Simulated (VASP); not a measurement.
A run of VASP 6.6.1 is set up as follows.

INCAR

```
  ALGO = Normal
  EDIFF = 1E-6
  ENCUT = 520
  GGA = PE
  ISIF = 2
  ISMEAR = 0
  LASPH = T
  LCHARG = F
  LREAL = Auto
  LWAVE = F
  NBANDS = 42
  NELECT = 56.0
  NELM = 80
  PREC = Accurate
  SIGMA = 0.05
```

Contents of KPOINTS:

```
k-points
0
Gamma
  6 6 6
```

File POSCAR:

```
B8N7
1.0
   -1.2770455854     -2.2119078376     -4.2240394007
   -1.2770455854     -2.2119078376      4.2240394007
   -2.5540911709      4.4238156750      0.0000000000
B N
8 7
Direct
    0.6667526990      0.6665806343      0.8333333333
    0.6667526990      0.6665806343      0.3333333333
    0.1667526990      0.1665806343      0.8333333333
    0.1667526990      0.1665806343      0.3333333333
    0.0834193657      0.5832473010      0.1666666667
    0.0834193657      0.5832473010      0.6666666667
    0.5834193657      0.0832473010      0.1666666667
    0.5834193657      0.0832473010      0.6666666667
    1.0123150752      0.6374871399      0.4749505538
    0.3540806343      0.9792526990      0.8333333333
    0.3540806343      0.9792526990      0.3333333333
    0.2707473010      0.3959193657      0.1666666667
    0.2707473010      0.3959193657      0.6666666667
    0.7707473010      0.8959193657      0.1666666667
    0.7707473010      0.8959193657      0.6666666667
```

Potentials or basis: VASP PAW PBE potentials, release 64 (B, N).

Launch:

```bash
$ cat potpaw_PBE.64/B/POTCAR potpaw_PBE.64/N/POTCAR > POTCAR
$ mpirun -np 1 vasp_std > vasp.out
```

(1) What does it give for the largest force?

Results:

(1) 33.045 eV/Å.

Caveat: the cell carries a net charge on a neutralising background, which shifts energy and pressure; the cell differs from its parent crystal (atoms taken out, atom 9 moved 0.125 of the way to it and -0.700 Å across, host rigid).

Time and hardware: the PBE single point behind this (15 atoms in its input) took 31 min on one MPI rank of Intel Xeon 8259CL. The machine was shared, so the time is rough.
